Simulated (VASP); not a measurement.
# TePb (rocksalt type) (Fm-3m) in VASP: single point with LDA

Aim: the single point of TePb (rocksalt type) with LDA.

Program: VASP 6.6.1. These are calculated values, not measurements. Logs are shortened: lines on timing, memory, paths and dates and some standing lists are left out, and cuts for length are marked.

## 1. The cell of the first run

Symmetry: Fm-3m, No. 225, cubic system. The conventional cell has a = 6.381 Å, b = 6.381 Å, c = 6.381 Å, α = 90.00°, β = 90.00°, γ = 90.00°. Within 4.2 Å of Pb (site symmetry m-3m) lie 6 Te at 3.19 Å. Within 4.2 Å of Te (site symmetry m-3m) lie 6 Pb at 3.19 Å.

## 2. Single point, LDA

INCAR

```
PREC = Accurate ; ENCUT = 500
EDIFF = 1E-6 ; ISMEAR = -1
SIGMA = 0.02 ; LREAL = F
LASPH = T ; NELM = 120
ALGO = Normal ; ISIF = 2
LWAVE = F ; LCHARG = F
NBANDS = 17 ; GGA_COMPAT = F
```

KPOINTS

```
regular mesh
0
Gamma
  9 9 9
```

POSCAR

```
TePb
1.0
    0.0000000000      3.1903839584      3.1903839584
    3.1903839584      0.0000000000      3.1903839584
    3.1903839584      3.1903839584      0.0000000000
Pb Te
1 1
Direct
    0.0000000000      0.0000000000      0.0000000000
    0.5000000000      0.5000000000      0.5000000000
```

Potentials or basis: VASP PAW LDA potentials, release 64 (Pb_d, Te).

The run is started by

```sh
$ cat potpaw_LDA.64/Pb_d/POTCAR potpaw_LDA.64/Te/POTCAR > POTCAR
$ mpirun -np 1 vasp_std > vasp.out
```

OUTCAR:

```text
PREC = Accurate
   ENCUT = 500
   EDIFF = 1E-6
   ISMEAR = -1
   LREAL = F
   LASPH = T
   NELM = 120
   ISIF = 2

 ion  position               nearest neighbor table
   1  0.000  0.000  0.000-   2 3.19   2 3.19   2 3.19   2 3.19   2 3.19   2 3.19
   2  0.500  0.500  0.500-   1 3.19   1 3.19   1 3.19   1 3.19   1 3.19   1 3.19

  LATTYP: Found a face centered cubic cell.
 ALAT       =     6.3807679168

  Lattice vectors:

 A1 = (   0.0000000000,   3.1903839584,   3.1903839584)
 A2 = (   3.1903839584,   0.0000000000,   3.1903839584)
 A3 = (   3.1903839584,   3.1903839584,   0.0000000000)

Analysis of symmetry for initial positions (statically):
=====================================================================
 Subroutine PRICEL returns:
 Original cell was already a primitive cell.

 Routine SETGRP: Setting up the symmetry group for a
 face centered cubic supercell.

 Subroutine GETGRP returns: Found 48 space group operations
 (whereof 48 operations were pure point group operations)
 out of a pool of 48 trial point group operations.

The static configuration has the point symmetry O_h .

Analysis of symmetry for dynamics (positions and initial velocities):
=====================================================================
 Subroutine PRICEL returns:
 Original cell was already a primitive cell.

 Routine SETGRP: Setting up the symmetry group for a
 face centered cubic supercell.

 Subroutine GETGRP returns: Found 48 space group operations
 (whereof 48 operations were pure point group operations)
 out of a pool of 48 trial point group operations.

The dynamic configuration has the point symmetry O_h .

 Subroutine INISYM returns: Found 48 space group operations
 (whereof 48 operations are pure point group operations),
 and found     1 'primitive' translations

----------------------------------------------------------------------------------------

                                     Primitive cell

  volume of cell :      64.9470

  direct lattice vectors                    reciprocal lattice vectors
     0.000000000  3.190383958  3.190383958    -0.156720948  0.156720948  0.156720948
     3.190383958  0.000000000  3.190383958     0.156720948 -0.156720948  0.156720948
     3.190383958  3.190383958  0.000000000     0.156720948  0.156720948 -0.156720948

  length of vectors
     4.511884263  4.511884263  4.511884263     0.271448645  0.271448645  0.271448645

  position of ions in fractional coordinates (direct lattice)
     0.000000000  0.000000000  0.000000000
     0.500000000  0.500000000  0.500000000

  ion indices of the primitive-cell ions
   primitive index   ion index
                 1           1
                 2           2

----------------------------------------------------------------------------------------

 KPOINTS: regular mesh

Automatic generation of k-mesh.
 Grid dimensions read from file:
 generate k-points for:    9    9    9

 Generating k-lattice:

  Cartesian coordinates                     Fractional coordinates (reciprocal lattice)
    -0.017413439  0.017413439  0.017413439     0.111111111  0.000000000  0.000000000
     0.017413439 -0.017413439  0.017413439     0.000000000  0.111111111  0.000000000
     0.017413439  0.017413439 -0.017413439     0.000000000  0.000000000  0.111111111

  Length of vectors
     0.030160961  0.030160961  0.030160961

  Shift w.r.t. Gamma in fractional coordinates (k-lattice)
     0.000000000  0.000000000  0.000000000

 Subroutine IBZKPT returns following result:
 ===========================================

 Found     35 irreducible k-points:

 Following reciprocal coordinates:
            Coordinates               Weight
  0.000000  0.000000  0.000000      1.000000
  0.111111  0.000000  0.000000      8.000000
  0.222222  0.000000  0.000000      8.000000
  0.333333  0.000000  0.000000      8.000000
  0.444444  0.000000  0.000000      8.000000
  0.111111  0.111111  0.000000      6.000000
[... 16 lines left out ...]
 -0.333333  0.333333  0.000000     12.000000
  0.444444  0.444444  0.000000      6.000000
 [... further k-points ...]
   k-points           NKPTS =     35   k-points in BZ     NKDIM =     35   number of bands    NBANDS=     17
   number of dos      NEDOS =    301   number of ions     NIONS =      2
   total plane-waves  NPLWV =  46656
   dimension x,y,z NGX =    36 NGY =   36 NGZ =   36
   dimension x,y,z NGXF=    72 NGYF=   72 NGZF=   72
   ions per type =               1   1
   NGX,Y,Z   is equivalent  to a cutoff of  13.26, 13.26, 13.26 a.u.
   NGXF,Y,Z  is equivalent  to a cutoff of  26.53, 26.53, 26.53 a.u.
 SYSTEM =  unknown system
   PREC   = accura    normal or accurate (medium, high low for compatibility)
   ISTART =      0    job   : 0-new  1-cont  2-samecut
   ICHARG =      2    charge: 1-file 2-atom 10-const
   ISPIN  =      1    spin polarized calculation?
   LNONCOLLINEAR =      F non collinear calculations
   LSORBIT =      F    spin-orbit coupling
   LASPH  =      T    aspherical Exc in radial PAW
   ENCUT  =  500.0 eV  36.75 Ry    6.06 a.u.   8.23  8.23  8.23*2*pi/ulx,y,z
   NELM   =    120;   NELMIN=  2; NELMDL= -5     # of ELM steps
   EDIFF  = 0.1E-05   stopping-criterion for ELM
   LREAL  =      F    real-space projection
   EDIFFG = 0.1E-04   stopping-criterion for IOM
   NSW    =      0    number of steps for IOM
   IBRION =     -1    ionic relax: 0-MD 1-quasi-New 2-CG
   NFREE  =      0    steps in history (QN), initial steepest desc. (CG)
   ISIF   =      2    stress and relaxation
   ISYM   =      2    0-nonsym 1-usesym 2-fastsym
   POTIM  = 0.5000    time-step for ionic-motion
   TEBEG  =    0.0;   TEEND  =   0.0 temperature during run
   PSTRESS=    0.0 pullay stress
   NELECT =      20.0000    total number of electrons
   NUPDOWN=      -1.0000    fix difference up-down
   EMIN   =  10.00;   EMAX   =-10.00  energy-range for DOS
   EFERMI =   0.00;   METHOD = LEGACY
   ISMEAR =    -1;   SIGMA  =   0.02  broadening in eV -4-tet -1-fermi 0-gaus
   EFERMI_NEDOS =   21; number of points for ismear=-14 and -15
   IALGO  =     38    algorithm
   IMIX   =      4    mixing-type and parameters
     AMIX     =   0.40;   BMIX     =  1.00
     AMIX_MAG =   1.60;   BMIX_MAG =  1.00
  volume/ion in A,a.u.               =      32.47       219.14
  Fermi-wavevector in a.u.,A,eV,Ry     =   1.105516  2.089123 16.628587  1.222167
  Thomas-Fermi vector in A             =   2.242005
   LORBIT       =      0    0 simple, 1 ext, 2 COOP (PROOUT), +10 PAW based schemes
   GGA     = CA    functional components
   LHFCALC =     F    Hartree Fock is set to
   AEXX    =    0.0000 exact exchange contribution
   IVDW    =     0    specifies the selected vdW correction
   LEPSILON=     F    determine dielectric tensor
   LRPA    =     F    only Hartree local field effects (RPA)
 non-spin polarized calculation
  energy-cutoff  :      500.00
  volume of cell :       64.95
 maximum number of plane-waves:      1673
 NGX is ok and might be reduce to    36

 number of electron      19.9999999 magnetization

 Free energy of the ion-electron system (eV)
  ---------------------------------------------------
  ext. energy  EPLUGINS =         0.00000000
  ---------------------------------------------------
  free energy    TOTEN  =        -8.77557419 eV

  energy without entropy =       -8.77557419  energy(sigma->0) =       -8.77557419

 E-fermi :   6.2248     XC(G=0):  -9.7418

 val. band max:        5.8413842879   @ k =   0.4444   0.0000   0.0000
 cond. band min:       6.6088605451   @ k =   0.4444   0.0000   0.0000
 fundamental gap:      0.7674762572
 Fermi energy:         6.2248348977

 k-point     1 :       0.0000    0.0000    0.0000
  band No.  band energies     occupation
      1     -10.8190      2.00000
      2     -10.8190      2.00000
      3     -10.8020      2.00000
      4     -10.8020      2.00000
      5     -10.8020      2.00000
      6      -6.4589      2.00000
[... 9 lines left out ...]
     16      11.6129      0.00000
     17      13.0507      0.00000

 k-point     2 :       0.1111    0.0000    0.0000
  band No.  band energies     occupation
      1     -10.8207      2.00000
      2     -10.8207      2.00000
      3     -10.8017      2.00000
      4     -10.8001      2.00000
      5     -10.8001      2.00000
      6      -6.3472      2.00000
[... 9 lines left out ...]
     16      11.8536      0.00000
     17      14.0051      0.00000

 k-point     3 :       0.2222    0.0000    0.0000
  band No.  band energies     occupation
      1     -10.8258      2.00000
      2     -10.8258      2.00000
      3     -10.8010      2.00000
      4     -10.7943      2.00000
      5     -10.7943      2.00000
      6      -6.0213      2.00000
[... 9 lines left out ...]
     16      12.5067      0.00000
     17      15.7792      0.00000

 k-point     4 :       0.3333    0.0000    0.0000
  band No.  band energies     occupation
      1     -10.8321      2.00000
      2     -10.8321      2.00000
      3     -10.8003      2.00000
      4     -10.7872      2.00000
      5     -10.7872      2.00000
      6      -5.5236      2.00000
[... 9 lines left out ...]
     16      13.5174      0.00000
     17      17.0289      0.00000

 k-point     5 :       0.4444    0.0000    0.0000
  band No.  band energies     occupation
      1     -10.8364      2.00000
      2     -10.8364      2.00000
      3     -10.7999      2.00000
      4     -10.7825      2.00000
      5     -10.7825      2.00000
      6      -5.0194      2.00000
[... 9 lines left out ...]
     16      14.7542      0.00000
     17      15.7331      0.00000

 k-point     6 :       0.1111    0.1111    0.0000
  band No.  band energies     occupation
      1     -10.8251      2.00000
      2     -10.8174      2.00000
      3     -10.8035      2.00000
      4     -10.7987      2.00000
      5     -10.7987      2.00000
      6      -6.3098      2.00000
[... 9 lines left out ...]
     16      12.2858      0.00000
     17      13.8540      0.00000

 k-point     7 :       0.2222    0.1111    0.0000
  band No.  band energies     occupation
      1     -10.8324      2.00000
      2     -10.8186      2.00000
      3     -10.8036      2.00000
      4     -10.7946      2.00000
      5     -10.7933      2.00000
      6      -6.0552      2.00000
[... 9 lines left out ...]
     16      13.0041      0.00000
     17      14.7516      0.00000

 k-point     8 :       0.3333    0.1111    0.0000
  band No.  band energies     occupation
      1     -10.8395      2.00000
      2     -10.8242      2.00000
      3     -10.8016      2.00000
      4     -10.7899      2.00000
      5     -10.7862      2.00000
      6      -5.6133      2.00000
[... 9 lines left out ...]
     16      13.9965      0.00000
     17      16.2349      0.00000
[... 203 lines left out ...]
      1     -10.8368      2.00000
      2     -10.8329      2.00000
      3     -10.7969      2.00000
      4     -10.7887      2.00000
      5     -10.7873      2.00000
      6      -5.3602      2.00000
[... 9 lines left out ...]
     16      14.7836      0.00000
     17      15.5428      0.00000

 k-point    20 :       0.3333    0.3333    0.0000
  band No.  band energies     occupation
      1     -10.8726      2.00000
      2     -10.8112      2.00000
      3     -10.8090      2.00000
      4     -10.7792      2.00000
      5     -10.7792      2.00000
      6      -5.2510      2.00000
[... 9 lines left out ...]
     16      15.0698      0.00000
     17      15.7981      0.00000

 k-point    21 :       0.4444    0.3333    0.0000
  band No.  band energies     occupation
      1     -10.8814      2.00000
      2     -10.8105      2.00000
      3     -10.8102      2.00000
      4     -10.7764      2.00000
      5     -10.7751      2.00000
      6      -4.8972      2.00000
[... 9 lines left out ...]
     16      15.9639      0.00000
     17      16.4865      0.00000

 k-point    22 :      -0.4444    0.3333    0.0000
  band No.  band energies     occupation
      1     -10.8783      2.00000
      2     -10.8161      2.00000
      3     -10.8052      2.00000
      4     -10.7786      2.00000
      5     -10.7748      2.00000
      6      -4.6030      2.00000
[... 9 lines left out ...]
     16      15.2873      0.00000
     17      17.1683      0.00000

 k-point    23 :      -0.3333    0.3333    0.0000
  band No.  band energies     occupation
      1     -10.8653      2.00000
      2     -10.8241      2.00000
      3     -10.7971      2.00000
      4     -10.7848      2.00000
      5     -10.7783      2.00000
      6      -4.5891      2.00000
[... 9 lines left out ...]
     16      14.2033      0.00000
     17      16.3003      0.00000

 k-point    24 :       0.4444    0.4444    0.0000
  band No.  band energies     occupation
      1     -10.8940      2.00000
      2     -10.8138      2.00000
      3     -10.8060      2.00000
      4     -10.7719      2.00000
      5     -10.7719      2.00000
      6      -4.7171      2.00000
[... 9 lines left out ...]
     16      16.2622      0.00000
     17      17.3341      0.00000

 [... further k-points ...]

------------------------ aborting loop because EDIFF is reached ----------------------------------------

  FORCE on cell =-STRESS in cart. coord.  units (eV):
  Direction    XX          YY          ZZ          XY          YZ          ZX
  --------------------------------------------------------------------------------------
  -------------------------------------------------------------------------------------
  Total        0.0214374      0.0214374      0.0214374      0.0000000     -0.0000000     -0.0000000
  in kB        0.5288385      0.5288385      0.5288385      0.0000000     -0.0000000     -0.0000000
  external PRESSURE =       0.5288385 kB  Pullay stress =       0.0000000 kB

 VOLUME and BASIS-vectors are now :
 -----------------------------------------------------------------------------
  energy-cutoff  :      500.00
  volume of cell :       64.95
      direct lattice vectors                 reciprocal lattice vectors
     0.000000000  3.190383958  3.190383958    -0.156720948  0.156720948  0.156720948
     3.190383958  0.000000000  3.190383958     0.156720948 -0.156720948  0.156720948
     3.190383958  3.190383958  0.000000000     0.156720948  0.156720948 -0.156720948

 POSITION                                       TOTAL-FORCE (eV/Angst)
 -----------------------------------------------------------------------------------
      0.00000      0.00000      0.00000         0.000000      0.000000      0.000000
      3.19038      3.19038      3.19038         0.000000      0.000000      0.000000
 -----------------------------------------------------------------------------------
    total drift:                               -0.000000      0.000000      0.000000

  FREE ENERGIE OF THE ION-ELECTRON SYSTEM (eV)
  ---------------------------------------------------
  free  energy   TOTEN  =        -8.7755741942 eV

  energy  without entropy=       -8.7755741941  energy(sigma->0) =       -8.77557419
```

Run time: 25 s. Hardware: 1 thread of Intel Xeon 8481C, shared host; peak memory 0.19 GiB.

Results:

```
Free energy : -8.7756 eV
Pressure    : 0.1 GPa
```

Levels at points of the mesh, in eV from the Fermi level:
```csv
k point,band 7,band 8,band 9,band 10,band 11,band 12,band 13,band 14
"(0.00, 0.00, 0.00)",-5.88,-1.80,-1.80,-1.80,3.72,3.72,3.72,5.39
```

Caveat: this odd mesh misses L, so gap, dielectric constants and Born charges aren't listed; spin-orbit coupling is left out, which moves the levels of the heavy elements.
